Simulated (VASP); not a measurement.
Set up this calculation in VASP 6.6.1, as the native input.

| Property | Result |
| --- | --- |
| Task | single point |
| Functional | PBE |
| Potentials or basis | VASP PAW PBE potentials, release 64 (Si) |
| Cutoff | 520 eV |
| k mesh | 2 × 2 × 2 |
| Occupations | gaussian, width 0.05 eV |
| Spin | no spin polarisation |
| Dipole correction | no |
| Further INCAR settings | LREAL = Auto; ALGO = Normal; EDIFF = 1e-06; NBANDS = 48 |

The structure of Si (a cell with a defect) lies in POSCAR:

```
Si
1.0
    0.0000000000      5.4300000000      5.4300000000
    5.4300000000      0.0000000000      5.4300000000
    5.4300000000      5.4300000000      0.0000000000
Si
17
Direct
    0.0035395948      0.0026267035     -0.0030615101
    0.1247895028      0.1245171271      0.1260931860
   -0.0000406077      0.0000632597      0.4999686004
    0.1247816759      0.1244140884      0.6246610497
    0.0034721915      0.4968263352     -0.0031182320
    0.1322597606      0.6223949355      0.1227988029
    0.0034469613      0.4967044199      0.5031324125
    0.1247499079      0.6262062615      0.6246042357
    0.4970013812      0.0029023020     -0.0030654696
    0.6232825046      0.1305707182      0.1231263352
    0.4970279926      0.0027287293      0.5033259669
    0.6260750460      0.1245789134      0.6247078269
    0.5007977901      0.4991821363      0.0003104972
    0.6231600368      0.6227508287      0.1229688766
    0.4970104972      0.4968861878      0.5032204420
    0.6230828729      0.6225278085      0.6317476980
    0.7507676796      0.7492199816      0.2502914365
```

The input as run:

INCAR

```
  PREC = Accurate
  ENCUT = 520
  EDIFF = 1E-6
  ISMEAR = 0
  SIGMA = 0.05
  LREAL = Auto
  LASPH = T
  NELM = 80
  ALGO = Normal
  ISIF = 2
  LWAVE = F
  LCHARG = T
  GGA = PE
  LELF = T
  LVHAR = T
  NBANDS = 48
```

KPOINTS

```
regular mesh
0
Gamma
  2 2 2
```

Potentials or basis: VASP PAW PBE potentials, release 64 (Si).

The run is started by

```sh
$ cat potpaw_PBE.64/Si/POTCAR > POTCAR
$ mpirun -np 1 vasp_std > vasp.out
```

It gave:

```yaml
Pressure: 5.3 GPa
Largest_force: 0.025 eV/Å
Band_gap_on_the_k_mesh: zero (band 34 reaches 6.93 eV, above the bottom of band 35 at 6.67 eV)
```

Caveat: the k points lie up to 0.50 Å⁻¹ apart.

It took 2.6 min on 1 thread of Intel(R) Xeon(R) Platinum 8375C CPU @ 2.90GHz (Ice Lake), on a shared host, peak memory 0.46 GiB.
